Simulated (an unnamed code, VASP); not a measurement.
Two plane-wave programs on SnS2

```xyz
3
Lattice="3.6608 0.0000 0.0000 -1.8304 3.1703 0.0000 0.0000 0.0000 5.9618" Properties=species:S:1:pos:R:3 pbc="T T T"
Sn    0.0000    0.0000    0.0000
S     0.0000    2.1135    1.4642
S     1.8304    1.0568    4.4976
```

Alike in both runs: task single point; functional r2SCAN; k mesh 12 × 12 × 4; non-collinear spin, spin-orbit coupling.

|  | VASP | unnamed code |
| --- | --- | --- |
| version | VASP 6.6.1 | unnamed code |
| potentials or method | VASP PAW PBE potentials, release 64 (Sn_d, S) | plane waves, PAW |
| plane-wave cutoff (eV) | 550 | 500 |
| occupations | gaussian, width 0.01 eV | fixed |
| valence electrons in the cell | 26 | 26 |

VASP gave:

* pressure (GPa): 0.8
* rms of the force components (eV/Å): 0.018

Task: What did the unnamed code give for the same quantities?

Result: Pressure (GPa): 0.9; rms of the force components (eV/Å): 0.019.

VASP's potentials were made for PBE, not for r2SCAN. Atom by atom the forces differ by 0.001 eV/Å (rms over components).

Time and hardware:

- unnamed code: 43 s of wall time on 1 NVIDIA H100 GPU, with 2 threads of an AMD EPYC 7R13 (Zen 3).

Each run was timed once on a shared host, so it is rough. A time includes anything else that the run computed. The unnamed code was a development build.
